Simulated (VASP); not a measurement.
# Cu19Si in VASP: single point with LDA

Aim: the single point of Cu19Si with LDA.

Everything below comes from runs of VASP 6.6.1. Logs are shortened: lines on timing, memory, paths and dates and some standing lists are left out, and cuts for length are marked.

**1. The cell of the first run**

The cell holds a slab with vacuum, 20 atoms: a = 4.975 Å, b = 4.975 Å, c = 20.124 Å, α = 90.00°, β = 90.00°, γ = 120.00°.

**2. Single point, LDA**

File INCAR:

```
SYSTEM = Cu19Si
ALGO = Normal ; DIPOL = 0.5 0.5 0.500
EDIFF = 1E-6 ; ENCUT = 520
GGA_COMPAT = .FALSE. ; IDIPOL = 3
ISIF = 2 ; ISMEAR = 1
LASPH = .TRUE. ; LCHARG = .FALSE.
LDIPOL = .TRUE. ; LREAL = .FALSE.
LWAVE = .FALSE. ; NBANDS = 122
NELM = 120 ; NELMDL = -8
PREC = Accurate ; SIGMA = 0.1
```

File KPOINTS:

```
k-points
0
G
  6 6 1
  0 0 0
```

File POSCAR:

```
Cu19Si
1.0
    4.9751123813      0.0000000000      0.0000000000
   -2.4875561906      4.3085737089      0.0000000000
    0.0000000000      0.0000000000     20.1243621033
Cu Si
19 1
Direct
    0.0000000000      0.0000000000      0.2994374383
    1.0000779576      0.5000389788      0.2992507504
    0.4999610212      0.9999220424      0.2992507504
    0.4999610212      0.5000389788      0.2992507504
    0.3335203188      0.1667601594      0.3990858763
    0.3333333333      0.6666666667      0.3989977984
    0.8332398406      0.1667601594      0.3990858763
    0.8332398406      0.6664796812      0.3990858763
    0.6666666667      0.3333333333      0.4995401689
    0.6671931547      0.8335965774      0.4992425972
    0.1664034226      0.3328068453      0.4992425972
    0.1664034226      0.8335965774      0.4992425972
    1.0006070190      0.5003035095      0.6001713250
    1.0000000000      1.0000000000      0.5995422658
    0.4996964905      0.5003035095      0.6001713250
    0.4996964905      0.9993929810      0.6001713250
    0.3332462251      0.1666231125      0.7023948410
    0.8333768875      0.6667537749      0.7023948410
    0.8333768875      0.1666231125      0.7023948410
    0.3333333333      0.6666666667      0.7020265726
```

Potentials or basis: VASP PAW LDA potentials, release 64 (Cu, Si).

Command:

```
$ cat potpaw_LDA.64/Cu/POTCAR potpaw_LDA.64/Si/POTCAR > POTCAR
$ mpirun -np 1 vasp_std > vasp.out
```

OUTCAR:

```text
SYSTEM = Cu19Si
   EDIFF = 1E-6
   ENCUT = 520
   ISIF = 2
   ISMEAR = 1
   LASPH = .TRUE.
   LREAL = .FALSE.
   NELM = 120
   NELMDL = -8
   PREC = Accurate

 ion  position               nearest neighbor table
   1  0.000  0.000  0.299-   7 2.47   8 2.47   5 2.47   2 2.49   2 2.49   3 2.49   3 2.49   4 2.49
                             4 2.49
   2  0.000  0.500  0.299-   6 2.47   8 2.47   7 2.47   4 2.49   3 2.49   1 2.49   1 2.49   4 2.49
                             3 2.49
   3  0.500  1.000  0.299-   6 2.47   5 2.47   7 2.47   4 2.49   2 2.49   1 2.49   1 2.49   4 2.49
                             2 2.49
   4  0.500  0.500  0.299-   6 2.47   5 2.47   8 2.47   3 2.49   2 2.49   1 2.49   1 2.49   3 2.49
                             2 2.49
   5  0.334  0.167  0.399-   1 2.47   3 2.47   4 2.47  12 2.47  11 2.47   9 2.48   7 2.49   8 2.49
                             6 2.49   6 2.49   7 2.49   8 2.49
   6  0.333  0.667  0.399-   3 2.47   2 2.47   4 2.47  12 2.48  11 2.48  10 2.48   5 2.49   8 2.49
                             7 2.49   7 2.49   5 2.49   8 2.49
   7  0.833  0.167  0.399-   1 2.47   2 2.47   3 2.47  10 2.47  11 2.47   9 2.48   8 2.49   5 2.49
                             6 2.49   6 2.49   8 2.49   5 2.49
   8  0.833  0.666  0.399-   1 2.47   2 2.47   4 2.47  12 2.47  10 2.47   9 2.48   7 2.49   5 2.49
                             6 2.49   6 2.49   7 2.49   5 2.49
   9  0.667  0.333  0.500-   7 2.48   8 2.48   5 2.48  16 2.48  13 2.48  15 2.48  10 2.49  11 2.49
[... 9 lines left out ...]
  14  0.000  0.000  0.600-  12 2.48  11 2.48  10 2.48  13 2.49  13 2.49  16 2.49  16 2.49  15 2.49
                            15 2.49  19 2.52  18 2.52  17 2.52
  15  0.500  0.500  0.600-  16 2.48  13 2.48   9 2.48  10 2.49  11 2.49  14 2.49  14 2.49  16 2.49
                            13 2.49  20 2.50  17 2.51  18 2.51
  16  0.500  0.999  0.600-  15 2.48  13 2.48   9 2.48  10 2.49  12 2.49  14 2.49  14 2.49  15 2.49
                            13 2.49  20 2.50  17 2.51  19 2.51
  17  0.333  0.167  0.702-  19 2.49  18 2.49  20 2.49  20 2.49  19 2.49  18 2.49  16 2.51  15 2.51
                            14 2.52
  18  0.833  0.667  0.702-  19 2.49  17 2.49  20 2.49  20 2.49  19 2.49  17 2.49  13 2.51  15 2.51
                            14 2.52
  19  0.833  0.167  0.702-  18 2.49  17 2.49  20 2.49  20 2.49  18 2.49  17 2.49  13 2.51  16 2.51
                            14 2.52
  20  0.333  0.667  0.702-  17 2.49  18 2.49  19 2.49  19 2.49  17 2.49  18 2.49  16 2.50  13 2.50
                            15 2.50

  LATTYP: Found a hexagonal cell.
 ALAT       =     4.9751123813
 C/A-ratio  =     4.0450065367

  Lattice vectors:

 A1 = (   4.9751123813,   0.0000000000,   0.0000000000)
 A2 = (  -2.4875561906,   4.3085737089,   0.0000000000)
 A3 = (   0.0000000000,   0.0000000000,  20.1243621033)

Analysis of symmetry for initial positions (statically):
=====================================================================
 Subroutine PRICEL returns:
 Original cell was already a primitive cell.

 Routine SETGRP: Setting up the symmetry group for a
 hexagonal supercell.

 Subroutine GETGRP returns: Found  6 space group operations
 (whereof  6 operations were pure point group operations)
 out of a pool of 24 trial point group operations.

The static configuration has the point symmetry C_3v.

Analysis of symmetry for dynamics (positions and initial velocities):
=====================================================================
 Subroutine PRICEL returns:
 Original cell was already a primitive cell.

 Routine SETGRP: Setting up the symmetry group for a
 hexagonal supercell.

 Subroutine GETGRP returns: Found  6 space group operations
 (whereof  6 operations were pure point group operations)
 out of a pool of 24 trial point group operations.

The dynamic configuration has the point symmetry C_3v.

 Subroutine INISYM returns: Found  6 space group operations
 (whereof  6 operations are pure point group operations),
 and found     1 'primitive' translations

----------------------------------------------------------------------------------------

                                     Primitive cell

  volume of cell :     431.3785

  direct lattice vectors                    reciprocal lattice vectors
     4.975112381  0.000000000  0.000000000     0.201000485  0.116047684  0.000000000
    -2.487556191  4.308573709  0.000000000     0.000000000  0.232095368  0.000000000
     0.000000000  0.000000000 20.124362103     0.000000000  0.000000000  0.049691016

[... 61 lines left out ...]
     0.000000000  0.000000000  0.049691016     0.000000000  0.000000000  1.000000000

  Length of vectors
     0.038682561  0.038682561  0.049691016

  Shift w.r.t. Gamma in fractional coordinates (k-lattice)
     0.000000000  0.000000000  0.000000000

 Subroutine IBZKPT returns following result:
 ===========================================

 Found      7 irreducible k-points:

 Following reciprocal coordinates:
            Coordinates               Weight
  0.000000  0.000000  0.000000      1.000000
  0.166667  0.000000  0.000000      6.000000
  0.333333  0.000000  0.000000      6.000000
  0.500000 -0.000000  0.000000      3.000000
  0.166667  0.166667  0.000000      6.000000
  0.333333  0.166667  0.000000     12.000000
  0.333333  0.333333  0.000000      2.000000
   k-points           NKPTS =      7   k-points in BZ     NKDIM =      7   number of bands    NBANDS=    122
   number of dos      NEDOS =    301   number of ions     NIONS =     20
   total plane-waves  NPLWV = 240000
   dimension x,y,z NGX =    40 NGY =   40 NGZ =  150
   dimension x,y,z NGXF=    80 NGYF=   80 NGZF=  300
   ions per type =              19   1
   NGX,Y,Z   is equivalent  to a cutoff of  13.37, 13.37, 12.39 a.u.
   NGXF,Y,Z  is equivalent  to a cutoff of  26.73, 26.73, 24.78 a.u.
 SYSTEM =  Cu19Si
   PREC   = accura    normal or accurate (medium, high low for compatibility)
   ISTART =      0    job   : 0-new  1-cont  2-samecut
   ICHARG =      2    charge: 1-file 2-atom 10-const
   ISPIN  =      1    spin polarized calculation?
   LNONCOLLINEAR =      F non collinear calculations
   LSORBIT =      F    spin-orbit coupling
   LASPH  =      T    aspherical Exc in radial PAW
   ENCUT  =  520.0 eV  38.22 Ry    6.18 a.u.   9.25  9.25 37.42*2*pi/ulx,y,z
   NELM   =    120;   NELMIN=  2; NELMDL= -8     # of ELM steps
   EDIFF  = 0.1E-05   stopping-criterion for ELM
   LREAL  =      F    real-space projection
   EDIFFG = 0.1E-04   stopping-criterion for IOM
   NSW    =      0    number of steps for IOM
   IBRION =     -1    ionic relax: 0-MD 1-quasi-New 2-CG
   NFREE  =      0    steps in history (QN), initial steepest desc. (CG)
   ISIF   =      2    stress and relaxation
   ISYM   =      2    0-nonsym 1-usesym 2-fastsym
   POTIM  = 0.5000    time-step for ionic-motion
   TEBEG  =    0.0;   TEEND  =   0.0 temperature during run
   PSTRESS=    0.0 pullay stress
   NELECT =     213.0000    total number of electrons
   NUPDOWN=      -1.0000    fix difference up-down
   EMIN   =  10.00;   EMAX   =-10.00  energy-range for DOS
   EFERMI =   0.00;   METHOD = LEGACY
   ISMEAR =     1;   SIGMA  =   0.10  broadening in eV -4-tet -1-fermi 0-gaus
   EFERMI_NEDOS =   21; number of points for ismear=-14 and -15
   IALGO  =     38    algorithm
   IMIX   =      4    mixing-type and parameters
     AMIX     =   0.40;   BMIX     =  1.00
     AMIX_MAG =   1.60;   BMIX_MAG =  1.00
  volume/ion in A,a.u.               =      21.57       145.55
  Fermi-wavevector in a.u.,A,eV,Ry     =   1.293943  2.445198 22.780082  1.674289
  Thomas-Fermi vector in A             =   2.425557
   LORBIT       =      0    0 simple, 1 ext, 2 COOP (PROOUT), +10 PAW based schemes
   GGA     = CA    functional components
   LHFCALC =     F    Hartree Fock is set to
   AEXX    =    0.0000 exact exchange contribution
   IVDW    =     0    specifies the selected vdW correction
   LEPSILON=     F    determine dielectric tensor
   LRPA    =     F    only Hartree local field effects (RPA)
 non-spin polarized calculation
 Methfessel and Paxton  Order N= 1 SIGMA  =   0.10
  energy-cutoff  :      520.00
  volume of cell :      431.38
 maximum number of plane-waves:     11667
 NGX is ok and might be reduce to    40
   NGX = 19   NGY = 19   NGZ = 75

 dipolmoment           0.000000      0.000000      0.041837 electrons x Angstroem

 number of electron     213.0000038 magnetization

 dipolmoment           0.000000      0.000000     -0.025444 electrons x Angstroem

 Free energy of the ion-electron system (eV)
  ---------------------------------------------------
  ext. energy  EPLUGINS =         0.00000000
  ---------------------------------------------------
  free energy    TOTEN  =       -91.68486954 eV

  energy without entropy =      -91.67884706  energy(sigma->0) =      -91.68286204

 E-fermi :   1.8989     XC(G=0):  -7.8038

 val. band max:        1.8717899650   @ k =   0.5000  -0.0000   0.0000
 cond. band min:       1.9040777628   @ k =   0.1667   0.0000   0.0000
 fundamental gap:      0.0322877978
 Fermi energy:         1.8988805012

 k-point     1 :       0.0000    0.0000    0.0000
  band No.  band energies     occupation
      1      -8.5806      2.00000
      2      -7.4241      2.00000
      3      -6.0754      2.00000
      4      -4.6224      2.00000
      5      -3.7956      2.00000
      6      -3.7016      2.00000
[... 836 lines left out ...]
    117       5.5511      0.00000
    118       5.8730      0.00000
 [bands above 118 left out]

------------------------ aborting loop because EDIFF is reached ----------------------------------------

 vacuum level on the upper side and lower side of the slab       (xc-potential included)        -0.332        -0.138

  FORCE on cell =-STRESS in cart. coord.  units (eV):
  Direction    XX          YY          ZZ          XY          YZ          ZX
  --------------------------------------------------------------------------------------
  -------------------------------------------------------------------------------------
  Total       -5.9268490     -5.9268490      0.7358307     -0.0000000      0.0000000      0.0000000
  in kB      -22.0128308    -22.0128308      2.7329389     -0.0000000      0.0000000      0.0000000
  external PRESSURE =     -13.7642409 kB  Pullay stress =       0.0000000 kB

 VOLUME and BASIS-vectors are now :
 -----------------------------------------------------------------------------
  energy-cutoff  :      520.00
  volume of cell :      431.38
      direct lattice vectors                 reciprocal lattice vectors
     4.975112381  0.000000000  0.000000000     0.201000485  0.116047684  0.000000000
    -2.487556191  4.308573709  0.000000000     0.000000000  0.232095368  0.000000000
     0.000000000  0.000000000 20.124362103     0.000000000  0.000000000  0.049691016

 POSITION                                       TOTAL-FORCE (eV/Angst)
 -----------------------------------------------------------------------------------
      0.00000      0.00000      6.02599         0.000000      0.000000     -0.028084
     -1.24349      2.15445      6.02223        -0.001640     -0.000947     -0.025811
      0.00000      4.30824      6.02223         0.000000      0.001893     -0.025811
      1.24349      2.15445      6.02223         0.001640     -0.000947     -0.025811
      1.24448      0.71850      8.03135         0.002158      0.001246      0.000530
     -0.00000      2.87238      8.02958         0.000000      0.000000      0.006188
[... 12 lines left out ...]
      3.73166      0.71791     14.13525        -0.002969      0.001714      0.032812
     -0.00000      2.87238     14.12784         0.000000      0.000000      0.012595
 -----------------------------------------------------------------------------------
    total drift:                                0.000001      0.000000      0.004002

  FREE ENERGIE OF THE ION-ELECTRON SYSTEM (eV)
  ---------------------------------------------------
  free  energy   TOTEN  =       -91.6848695352 eV

  energy  without entropy=      -91.6788470616  energy(sigma->0) =      -91.68286204

 vacuum level on the upper side and lower side of the slab         6.749         6.949
```

It took 28 min on 1 thread of Oxide Virtual Turin-like, shared host; peak memory 0.51 GiB.

Results:

```
Free energy            : -91.6849 eV
Largest force          : 0.033 eV/Å
Band gap on the k mesh : zero (an odd number of electrons rules out a gap without spin polarisation)
```

Forces in eV/Å, atoms in the order of the input:
```
Cu   0.000  0.000 -0.028
Cu  -0.002 -0.001 -0.026
Cu   0.000  0.002 -0.026
Cu   0.002 -0.001 -0.026
Cu   0.002  0.001  0.001
Cu   0.000  0.000  0.006
Cu  -0.002  0.001  0.001
Cu   0.000 -0.002  0.001
Cu   0.000  0.000  0.008
Cu  -0.002 -0.001 -0.004
Cu   0.000  0.002 -0.004
Cu   0.002 -0.001 -0.004
Cu   0.000  0.000  0.001
Cu   0.000  0.000 -0.014
Cu   0.000  0.000  0.001
Cu   0.000  0.000  0.001
Cu   0.003  0.002  0.033
Cu   0.000 -0.003  0.033
Cu  -0.003  0.002  0.033
Si   0.000  0.000  0.013
```

The gap in the log of VASP goes by the Fermi energy; the results here count the filled bands.